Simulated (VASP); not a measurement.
# Mn (R-3m) in VASP: single point with PBE

Aim: the single point of Mn with PBE.

Everything below comes from runs of VASP 6.6.1. Logs are shortened: lines on timing, memory, paths and dates and some standing lists are left out, and cuts for length are marked.

## Step 1: The cell of the first run

It takes space group R-3m (No. 166, trigonal). Conventional cell: a = 4.045 Å, b = 4.045 Å, c = 4.954 Å, α = 90.00°, β = 90.00°, γ = 120.00°. Mn (site symmetry 3m) has 14 Mn at 2.43 to 2.86 Å within 3.2 Å.

## Step 2: Single point, PBE, collinear spin, ferrimagnetic start

INCAR reads:

```
SYSTEM = Mn
PREC = Accurate
ENCUT = 500
EDIFF = 1E-6
ISMEAR = -1
SIGMA = 0.1
LREAL = .False.
LASPH = .True.
NELM = 200
ALGO = Normal
ISIF = 2
LWAVE = .False.
LCHARG = .False.
ISPIN = 2
MAGMOM = 2.62 -0.36
LORBIT = 11
LMAXMIX = 4
GGA = PE
NBANDS = 24
GGA_COMPAT = .False.
```

KPOINTS reads:

```
regular mesh
0
Gamma
  4 4 4
  0 0 0
```

POSCAR reads:

```
Mn
1.0
    2.8600000000      0.0000000000      0.0000000000
    0.0000000000      2.8600000000      0.0000000000
    0.0000000000      0.0000000000      2.8600000000
Mn
2
Direct
    0.0000000000      0.0000000000      0.0000000000
    0.5100000000      0.5100000000      0.5100000000
```

Potentials or basis: VASP PAW PBE potentials, release 64 (Mn_pv).

Started as:

```console
> cat potpaw_PBE.64/Mn_pv/POTCAR > POTCAR
> mpirun -np 1 vasp_std > vasp.out
```

OUTCAR:

```text
SYSTEM = Mn
   PREC = Accurate
   ENCUT = 500
   EDIFF = 1E-6
   ISMEAR = -1
   LREAL = .False.
   LASPH = .True.
   NELM = 200
   ISIF = 2
   ISPIN = 2
   LORBIT = 11
   GGA = PE

 ion  position               nearest neighbor table
   1  0.000  0.000  0.000-   2 2.43   2 2.46   2 2.46   2 2.46   2 2.49   2 2.49   2 2.49   2 2.53

   2  0.510  0.510  0.510-   1 2.43   1 2.46   1 2.46   1 2.46   1 2.49   1 2.49   1 2.49   1 2.53

  LATTYP: Found a simple cubic cell.
 ALAT       =     2.8600000000

  Lattice vectors:

 A1 = (   2.8600000000,   0.0000000000,   0.0000000000)
 A2 = (   0.0000000000,   2.8600000000,   0.0000000000)
 A3 = (   0.0000000000,   0.0000000000,   2.8600000000)

Analysis of symmetry for initial positions (statically):
=====================================================================
 Subroutine PRICEL returns:
 Original cell was already a primitive cell.

 Routine SETGRP: Setting up the symmetry group for a
 simple cubic supercell.

 Subroutine GETGRP returns: Found 12 space group operations
 (whereof  6 operations were pure point group operations)
 out of a pool of 48 trial point group operations.

The static configuration has the point symmetry C_3v.
 The point group associated with its full space group is D_3d.

Analysis of symmetry for dynamics (positions and initial velocities):
=====================================================================
 Subroutine PRICEL returns:
 Original cell was already a primitive cell.

 Routine SETGRP: Setting up the symmetry group for a
 simple cubic supercell.

 Subroutine GETGRP returns: Found 12 space group operations
 (whereof  6 operations were pure point group operations)
 out of a pool of 48 trial point group operations.

The dynamic configuration has the point symmetry C_3v.
 The point group associated with its full space group is D_3d.

Analysis of structural, dynamic, and magnetic symmetry:
=====================================================================
 Subroutine PRICEL returns:
 Original cell was already a primitive cell.

 Routine SETGRP: Setting up the symmetry group for a
 simple cubic supercell.

 Subroutine GETGRP returns: Found  6 space group operations
 (whereof  6 operations were pure point group operations)
 out of a pool of 48 trial point group operations.

The overall configuration has the point symmetry C_3v.

 Subroutine INISYM returns: Found  6 space group operations
 (whereof  6 operations are pure point group operations),
 and found     1 'primitive' translations

----------------------------------------------------------------------------------------

                                     Primitive cell

  volume of cell :      23.3937

  direct lattice vectors                    reciprocal lattice vectors
     2.860000000  0.000000000  0.000000000     0.349650350  0.000000000  0.000000000
     0.000000000  2.860000000  0.000000000     0.000000000  0.349650350  0.000000000
     0.000000000  0.000000000  2.860000000     0.000000000  0.000000000  0.349650350

  length of vectors
     2.860000000  2.860000000  2.860000000     0.349650350  0.349650350  0.349650350

  position of ions in fractional coordinates (direct lattice)
     0.000000000  0.000000000  0.000000000
     0.510000000  0.510000000  0.510000000

  ion indices of the primitive-cell ions
   primitive index   ion index
                 1           1
                 2           2

----------------------------------------------------------------------------------------

 KPOINTS: regular mesh

Automatic generation of k-mesh.
 Grid dimensions read from file:
 generate k-points for:    4    4    4

 Generating k-lattice:

  Cartesian coordinates                     Fractional coordinates (reciprocal lattice)
     0.087412587  0.000000000  0.000000000     0.250000000  0.000000000  0.000000000
     0.000000000  0.087412587  0.000000000     0.000000000  0.250000000  0.000000000
     0.000000000  0.000000000  0.087412587     0.000000000  0.000000000  0.250000000

  Length of vectors
     0.087412587  0.087412587  0.087412587

  Shift w.r.t. Gamma in fractional coordinates (k-lattice)
     0.000000000  0.000000000  0.000000000

 Subroutine IBZKPT returns following result:
 ===========================================

 Found     13 irreducible k-points:

 Following reciprocal coordinates:
            Coordinates               Weight
  0.000000  0.000000  0.000000      1.000000
  0.250000  0.000000  0.000000      6.000000
  0.500000  0.000000  0.000000      3.000000
  0.250000  0.250000  0.000000      6.000000
 -0.250000  0.250000  0.000000      6.000000
  0.500000  0.250000  0.000000     12.000000
  0.500000  0.500000  0.000000      3.000000
  0.250000  0.250000  0.250000      2.000000
 -0.250000  0.250000  0.250000      6.000000
  0.500000  0.250000  0.250000      6.000000
 -0.250000  0.500000  0.250000      6.000000
  0.500000  0.500000  0.250000      6.000000
  0.500000  0.500000  0.500000      1.000000
   k-points           NKPTS =     13   k-points in BZ     NKDIM =     13   number of bands    NBANDS=     24
   number of dos      NEDOS =    301   number of ions     NIONS =      2
   total plane-waves  NPLWV =  13824
   dimension x,y,z NGX =    24 NGY =   24 NGZ =   24
   dimension x,y,z NGXF=    48 NGYF=   48 NGZF=   48
   ions per type =               2
   NGX,Y,Z   is equivalent  to a cutoff of  13.95, 13.95, 13.95 a.u.
   NGXF,Y,Z  is equivalent  to a cutoff of  27.90, 27.90, 27.90 a.u.
 SYSTEM =  Mn
   PREC   = accura    normal or accurate (medium, high low for compatibility)
   ISTART =      0    job   : 0-new  1-cont  2-samecut
   ICHARG =      2    charge: 1-file 2-atom 10-const
   ISPIN  =      2    spin polarized calculation?
   LNONCOLLINEAR =      F non collinear calculations
   LSORBIT =      F    spin-orbit coupling
   LASPH  =      T    aspherical Exc in radial PAW
   ENCUT  =  500.0 eV  36.75 Ry    6.06 a.u.   5.21  5.21  5.21*2*pi/ulx,y,z
   NELM   =    200;   NELMIN=  2; NELMDL= -5     # of ELM steps
   EDIFF  = 0.1E-05   stopping-criterion for ELM
   LREAL  =      F    real-space projection
   EDIFFG = 0.1E-04   stopping-criterion for IOM
   NSW    =      0    number of steps for IOM
   IBRION =     -1    ionic relax: 0-MD 1-quasi-New 2-CG
   NFREE  =      0    steps in history (QN), initial steepest desc. (CG)
   ISIF   =      2    stress and relaxation
   ISYM   =      2    0-nonsym 1-usesym 2-fastsym
   POTIM  = 0.5000    time-step for ionic-motion
   TEBEG  =    0.0;   TEEND  =   0.0 temperature during run
   PSTRESS=    0.0 pullay stress
   NELECT =      26.0000    total number of electrons
   NUPDOWN=      -1.0000    fix difference up-down
   EMIN   =  10.00;   EMAX   =-10.00  energy-range for DOS
   EFERMI =   0.00;   METHOD = LEGACY
   ISMEAR =    -1;   SIGMA  =   0.10  broadening in eV -4-tet -1-fermi 0-gaus
   EFERMI_NEDOS =   21; number of points for ismear=-14 and -15
   IALGO  =     38    algorithm
   IMIX   =      4    mixing-type and parameters
     AMIX     =   0.40;   BMIX     =  1.00
     AMIX_MAG =   1.60;   BMIX_MAG =  1.00
  volume/ion in A,a.u.               =      11.70        78.93
  Fermi-wavevector in a.u.,A,eV,Ry     =   1.695769  3.204538 39.125335  2.875631
  Thomas-Fermi vector in A             =   2.776753
   LORBIT       =     11    0 simple, 1 ext, 2 COOP (PROOUT), +10 PAW based schemes
   GGA     = PE    functional components
   LHFCALC =     F    Hartree Fock is set to
   AEXX    =    0.0000 exact exchange contribution
   IVDW    =     0    specifies the selected vdW correction
   LEPSILON=     F    determine dielectric tensor
   LRPA    =     F    only Hartree local field effects (RPA)
 spin polarized calculation
  energy-cutoff  :      500.00
  volume of cell :       23.39
 maximum number of plane-waves:       624
 NGX is ok and might be reduce to    24

 number of electron      25.9999992 magnetization       2.0775035

 Free energy of the ion-electron system (eV)
  ---------------------------------------------------
  ext. energy  EPLUGINS =         0.00000000
  ---------------------------------------------------
  free energy    TOTEN  =       -17.76921690 eV

  energy without entropy =      -17.67193562  energy(sigma->0) =      -17.72057626

 E-fermi :   9.7483     XC(G=0): -13.4714

 val. band max:        9.7204952355   @ k =  -0.2500   0.2500   0.0000
 cond. band min:       9.8253676207   @ k =   0.5000   0.5000   0.0000
 fundamental gap:      0.1048723852
 Fermi energy:         9.7483192655

 spin component 1

 k-point     1 :       0.0000    0.0000    0.0000
  band No.  band energies     occupation
      1     -39.5252      1.00000
      2     -39.5252      1.00000
      3     -39.5243      1.00000
      4     -38.0371      1.00000
      5     -38.0350      1.00000
      6     -38.0350      1.00000
[... 16 lines left out ...]
     23      31.0243      0.00000
     24      32.6779      0.00000
[... 300 lines left out ...]
      1     -39.5750      1.00000
      2     -39.5750      1.00000
      3     -39.5742      1.00000
      4     -38.1466      1.00000
      5     -38.1445      1.00000
      6     -38.1445      1.00000
[... 16 lines left out ...]
     23      20.5747      0.00000
     24      21.2400      0.00000
 Fermi energy:         9.7483192655

 spin component 2

 k-point     1 :       0.0000    0.0000    0.0000
  band No.  band energies     occupation
      1     -38.4219      1.00000
      2     -38.4186      1.00000
      3     -38.4186      1.00000
      4     -36.8139      1.00000
      5     -36.8139      1.00000
      6     -36.8139      1.00000
[... 16 lines left out ...]
     23      31.6916      0.00000
     24      32.6496      0.00000
[... 301 lines left out ...]
      2     -38.4715      1.00000
      3     -38.4715      1.00000
      4     -36.9283      1.00000
      5     -36.9283      1.00000
      6     -36.9283      1.00000
[... 16 lines left out ...]
     23      20.9805      0.00000
     24      21.6419      0.00000

------------------------ aborting loop because EDIFF is reached ----------------------------------------

  FORCE on cell =-STRESS in cart. coord.  units (eV):
  Direction    XX          YY          ZZ          XY          YZ          ZX
  --------------------------------------------------------------------------------------
  -------------------------------------------------------------------------------------
  Total       -0.6446232     -0.6446232     -0.6446232      0.0148667      0.0148667      0.0148667
  in kB      -44.1487497    -44.1487497    -44.1487497      1.0181862      1.0181862      1.0181862
  external PRESSURE =     -44.1487497 kB  Pullay stress =       0.0000000 kB

 VOLUME and BASIS-vectors are now :
 -----------------------------------------------------------------------------
  energy-cutoff  :      500.00
  volume of cell :       23.39
      direct lattice vectors                 reciprocal lattice vectors
     2.860000000  0.000000000  0.000000000     0.349650350  0.000000000  0.000000000
     0.000000000  2.860000000  0.000000000     0.000000000  0.349650350  0.000000000
     0.000000000  0.000000000  2.860000000     0.000000000  0.000000000  0.349650350

 POSITION                                       TOTAL-FORCE (eV/Angst)
 -----------------------------------------------------------------------------------
      0.00000      0.00000      0.00000         0.082080      0.082080      0.082080
      1.45860      1.45860      1.45860        -0.082080     -0.082080     -0.082080
 -----------------------------------------------------------------------------------
    total drift:                               -0.000038     -0.000038     -0.000036

  FREE ENERGIE OF THE ION-ELECTRON SYSTEM (eV)
  ---------------------------------------------------
  free  energy   TOTEN  =       -17.7692168964 eV

  energy  without entropy=      -17.6719356157  energy(sigma->0) =      -17.72057626

 total charge

# of ion       s       p       d       tot
------------------------------------------
    1        0.396   6.344   5.075  11.815
    2        0.387   6.335   5.144  11.866
--------------------------------------------------
tot          0.783  12.678  10.219  23.681

 magnetization (x)

# of ion       s       p       d       tot
------------------------------------------
    1        0.014   0.003   2.445   2.463
    2       -0.016  -0.029  -0.344  -0.389
--------------------------------------------------
tot         -0.002  -0.026   2.101   2.074
```

It took 19 s on 1 thread of AMD EPYC 7R43 (Zen 3), shared host; peak memory 0.11 GiB.

What came out:

| Quantity | Value |
| --- | --- |
| Free energy | -17.7692 eV |
| Pressure | -4.4 GPa |
| Largest force | 0.142 eV/Å |
| Net moment | 2.08 μB per cell |
| Site moments | Mn +2.46, -0.39 μB |
| Valence electrons inside the program's atomic spheres | Mn 11.81, 11.87 |

Forces in eV/Å, atoms in the order of the input:
```
Mn   0.082  0.082  0.082
Mn  -0.082 -0.082 -0.082
```

Caveat: the k points lie up to 0.55 Å⁻¹ apart.
